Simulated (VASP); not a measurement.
# Al2O3 (R-3c) in VASP: a series of runs, part 2 of 2

VASP 6.6.1. Earlier steps stand in the parts before.

### Step 3. Relaxation of shape and atoms at fixed volume, PBE

Input file INCAR:

```
SYSTEM = Al2O3
PREC = Accurate ; ENCUT = 600
EDIFF = 1E-7 ; ISMEAR = 0
SIGMA = 0.01 ; LREAL = .False.
LASPH = .True. ; NELM = 120
ALGO = Normal ; ISIF = 4
LWAVE = .False. ; LCHARG = .False.
GGA = PE ; IBRION = 2
NSW = 80 ; EDIFFG = -0.02
GGA_COMPAT = .False. ; NELMIN = 4
```

Input file KPOINTS:

```
regular mesh
0
Gamma
  5 5 5
  0 0 0
```

Input file POSCAR:

```
Al2O3
1.0
    2.3802500000      1.3742380000      4.3318670000
   -2.3802500000      1.3742380000      4.3318670000
    0.0000000000     -2.7484760000      4.3318670000
Al O
4 6
Direct
    0.3521600000      0.3521600000      0.3521600000
    0.1478400000      0.1478400000      0.1478400000
    0.6478400000      0.6478400000      0.6478400000
    0.8521600000      0.8521600000      0.8521600000
    0.5566800000      0.9433200000      0.2500000000
    0.2500000000      0.5566800000      0.9433200000
    0.9433200000      0.2500000000      0.5566800000
    0.4433200000      0.0566800000      0.7500000000
    0.7500000000      0.4433200000      0.0566800000
    0.0566800000      0.7500000000      0.4433200000
```

Potentials or basis: VASP PAW PBE potentials, release 64 (Al, O).

The run is started by

```
> cat potpaw_PBE.64/Al/POTCAR potpaw_PBE.64/O/POTCAR > POTCAR
> mpirun -np 1 vasp_std > vasp.out
```

OUTCAR:

```text
SYSTEM = Al2O3
   PREC = Accurate
   ENCUT = 600
   EDIFF = 1E-7
   ISMEAR = 0
   LREAL = .False.
   LASPH = .True.
   NELM = 120
   ISIF = 4
   GGA = PE
   IBRION = 2
   NSW = 80
   EDIFFG = -0.02
   NELMIN = 4

 ion  position               nearest neighbor table
   1  0.352  0.352  0.352-  10 1.85   8 1.85   9 1.85   5 1.97   7 1.97   6 1.97   2 2.66   3 2.79
                             3 2.79   3 2.79   2 3.22   2 3.22   2 3.22
   2  0.148  0.148  0.148-   9 1.85   8 1.85  10 1.85   5 1.97   7 1.97   6 1.97   1 2.66   4 2.79
                             4 2.79   4 2.79   1 3.22   1 3.22   1 3.22
   3  0.648  0.648  0.648-   7 1.85   5 1.85   6 1.85   8 1.97   9 1.97  10 1.97   4 2.66   1 2.79
                             1 2.79   1 2.79   4 3.22   4 3.22   4 3.22
   4  0.852  0.852  0.852-   6 1.85   5 1.85   7 1.85   8 1.97   9 1.97  10 1.97   3 2.66   2 2.79
                             2 2.79   2 2.79   3 3.22   3 3.22   3 3.22
   5  0.557  0.943  0.250-   3 1.85   4 1.85   1 1.97   2 1.97
   6  0.250  0.557  0.943-   4 1.85   3 1.85   1 1.97   2 1.97
   7  0.943  0.250  0.557-   3 1.85   4 1.85   1 1.97   2 1.97
   8  0.443  0.057  0.750-   1 1.85   2 1.85   3 1.97   4 1.97
   9  0.750  0.443  0.057-   2 1.85   1 1.85   3 1.97   4 1.97
  10  0.057  0.750  0.443-   1 1.85   2 1.85   3 1.97   4 1.97

  LATTYP: Found a trigonal (rhomboedric) cell.
 ALAT       =     5.1302233722
 COS(alpha) =     0.5694708097

  Lattice vectors:

 A1 = (   2.3802500000,   1.3742380000,   4.3318670000)
 A2 = (  -2.3802500000,   1.3742380000,   4.3318670000)
 A3 = (   0.0000000000,  -2.7484760000,   4.3318670000)

Analysis of symmetry for initial positions (statically):
=====================================================================
 Subroutine PRICEL returns:
 Original cell was already a primitive cell.

 Routine SETGRP: Setting up the symmetry group for a
 trigonal (rhombohedral) supercell.

 Subroutine GETGRP returns: Found 12 space group operations
 (whereof  6 operations were pure point group operations)
 out of a pool of 12 trial point group operations.

The static configuration has the point symmetry S_6 .
 The point group associated with its full space group is D_3d.

Analysis of symmetry for dynamics (positions and initial velocities):
=====================================================================
 Subroutine PRICEL returns:
 Original cell was already a primitive cell.

 Routine SETGRP: Setting up the symmetry group for a
 trigonal (rhombohedral) supercell.

 Subroutine GETGRP returns: Found 12 space group operations
 (whereof  6 operations were pure point group operations)
 out of a pool of 12 trial point group operations.

The dynamic configuration has the point symmetry S_6 .
 The point group associated with its full space group is D_3d.

 Subroutine INISYM returns: Found 12 space group operations
 (whereof  6 operations are pure point group operations),
 and found     1 'primitive' translations

[... 157 lines left out ...]

  FORCE on cell =-STRESS in cart. coord.  units (eV):
  Direction    XX          YY          ZZ          XY          YZ          ZX
  --------------------------------------------------------------------------------------
  -------------------------------------------------------------------------------------
  Total        3.7496630      3.7496631      3.4147531      0.0000000     -0.0000000      0.0000000
  in kB       70.6629765     70.6629787     64.3515472      0.0000000     -0.0000000      0.0000000
  external PRESSURE =      68.5591674 kB  Pullay stress =       0.0000000 kB

 VOLUME and BASIS-vectors are now :
 -----------------------------------------------------------------------------
  energy-cutoff  :      600.00
  volume of cell :       85.02
      direct lattice vectors                 reciprocal lattice vectors
     2.380250000  1.374238000  4.331867000     0.210061968  0.121279332  0.076949115
    -2.380250000  1.374238000  4.331867000    -0.210061968  0.121279332  0.076949115
     0.000000000 -2.748476000  4.331867000     0.000000000 -0.242558664  0.076949115

 POSITION                                       TOTAL-FORCE (eV/Angst)
 -----------------------------------------------------------------------------------
      0.00000      0.00000      4.57653        -0.000000      0.000000     -0.027638
      0.00000      0.00000      1.92127        -0.000000      0.000000      0.027638
      0.00000      0.00000      8.41907        -0.000000     -0.000000      0.027638
      0.00000      0.00000     11.07433        -0.000000     -0.000000     -0.027638
     -0.92030      1.37424      7.58077        -0.027613     -0.000000     -0.000000
     -0.72998     -1.48412      7.58077         0.013806     -0.023913     -0.000000
      1.65027      0.10988      7.58077         0.013806      0.023913     -0.000000
      0.92030     -1.37424      5.41483         0.027613      0.000000     -0.000000
      0.72998      1.48412      5.41483        -0.013806      0.023913     -0.000000
     -1.65027     -0.10988      5.41483        -0.013806     -0.023913     -0.000000
 -----------------------------------------------------------------------------------
    total drift:                               -0.000000      0.000000     -0.000000

  FREE ENERGIE OF THE ION-ELECTRON SYSTEM (eV)
  ---------------------------------------------------
  free  energy   TOTEN  =       -74.7732271682 eV

  energy  without entropy=      -74.7732271682  energy(sigma->0) =      -74.77322717

--------------------------------------- Ionic step        2  -------------------------------------------

 number of electron      48.0000003 magnetization

 Free energy of the ion-electron system (eV)
  ---------------------------------------------------
  ext. energy  EPLUGINS =         0.00000000
  ---------------------------------------------------
  free energy    TOTEN  =       -74.77351042 eV

  energy without entropy =      -74.77351042  energy(sigma->0) =      -74.77351042

 E-fermi :   6.2545     XC(G=0): -11.6849

 val. band max:        6.1435267920   @ k =   0.0000   0.0000   0.0000
 cond. band min:      12.3551523775   @ k =   0.0000   0.0000   0.0000
 fundamental gap:      6.2116255855
 Fermi energy:         6.2545115495

 k-point     1 :       0.0000    0.0000    0.0000
  band No.  band energies     occupation
      1     -13.1068      2.00000
      2     -10.7667      2.00000
      3     -10.4949      2.00000
      4     -10.4949      2.00000
      5     -10.1769      2.00000
      6     -10.1769      2.00000
[... 616 lines left out ...]
     29      17.7676      0.00000
     30      17.8611      0.00000

------------------------ aborting loop because EDIFF is reached ----------------------------------------

  FORCE on cell =-STRESS in cart. coord.  units (eV):
  Direction    XX          YY          ZZ          XY          YZ          ZX
  --------------------------------------------------------------------------------------
  -------------------------------------------------------------------------------------
  Total        3.6104450      3.6104451      3.6641075      0.0000000     -0.0000000      0.0000000
  in kB       68.0393926     68.0393948     69.0506700      0.0000000     -0.0000000      0.0000000
  external PRESSURE =      68.3764858 kB  Pullay stress =       0.0000000 kB

 VOLUME and BASIS-vectors are now :
 -----------------------------------------------------------------------------
  energy-cutoff  :      600.00
  volume of cell :       85.02
      direct lattice vectors                 reciprocal lattice vectors
     2.381532609  1.374978516  4.327202273     0.209948836  0.121214015  0.077032067
    -2.381532609  1.374978516  4.327202273    -0.209948836  0.121214015  0.077032067
    -0.000000000 -2.749957031  4.327202273     0.000000000 -0.242428030  0.077032067

 POSITION                                       TOTAL-FORCE (eV/Angst)
 -----------------------------------------------------------------------------------
     -0.00000      0.00000      4.57027        -0.000000     -0.000000      0.013419
     -0.00000      0.00000      1.92053        -0.000000     -0.000000     -0.013419
     -0.00000      0.00000      8.41134        -0.000000     -0.000000     -0.013419
     -0.00000      0.00000     11.06107        -0.000000     -0.000000      0.013419
     -0.92213      1.37498      7.57260         0.004390     -0.000000     -0.000000
     -0.72970     -1.48608      7.57260        -0.002195      0.003802      0.000000
      1.65183      0.11110      7.57260        -0.002195     -0.003802      0.000000
      0.92213     -1.37498      5.40900        -0.004390     -0.000000     -0.000000
      0.72970      1.48608      5.40900         0.002195     -0.003802      0.000000
     -1.65183     -0.11110      5.40900         0.002195      0.003802      0.000000
 -----------------------------------------------------------------------------------
    total drift:                                0.000000     -0.000000     -0.000000

  FREE ENERGIE OF THE ION-ELECTRON SYSTEM (eV)
  ---------------------------------------------------
  free  energy   TOTEN  =       -74.7735104196 eV

  energy  without entropy=      -74.7735104196  energy(sigma->0) =      -74.77351042

 reached required accuracy - stopping structural energy minimisation
```

Wall time 82 s (1 thread of Intel Xeon 8481C, shared host); peak memory 0.27 GiB.

Results:

| Item | Value |
| --- | --- |
| Free energy | -74.7735 eV |
| Energy gained by relaxing | 0.0 meV/atom |
| Ionic steps | 2 |
| Pressure after relaxing | 6.8 GPa |
| Largest force after relaxing | 0.013 eV/Å |
| Band gap on the k mesh | 6.21 eV |

Forces in eV/Å, atoms in the order of the input:
```
Al   0.000  0.000  0.013
Al   0.000  0.000 -0.013
Al   0.000  0.000 -0.013
Al   0.000  0.000  0.013
O    0.004  0.000  0.000
O   -0.002  0.004  0.000
O   -0.002 -0.004  0.000
O   -0.004  0.000  0.000
O    0.002 -0.004  0.000
O    0.002  0.004  0.000
```

Stress tensor (GPa, compression positive):
```
6.80 0.00 0.00
0.00 6.80 0.00
0.00 0.00 6.91
```

The path:
```tsv
step	energy change (eV)	largest force (eV/Å)	pressure (GPa)	volume (Å³)
1	0.0000	0.0276	6.86	85.02
2	-0.0003	0.0134	6.84	85.02
```

Final structure:
```
CELL_PARAMETERS angstrom
2.38153 1.37498 4.32720
-2.38153 1.37498 4.32720
0.00000 -2.74996 4.32720
ATOMIC_POSITIONS crystal
Al 0.35206 0.35206 0.35206
Al 0.14794 0.14794 0.14794
Al 0.64794 0.64794 0.64794
Al 0.85206 0.85206 0.85206
O 0.55640 0.94360 0.25000
O 0.25000 0.55640 0.94360
O 0.94360 0.25000 0.55640
O 0.44360 0.05640 0.75000
O 0.75000 0.44360 0.05640
O 0.05640 0.75000 0.44360
```

Expect the measured gap to be larger: semilocal functionals such as PBE lack the derivative discontinuity.
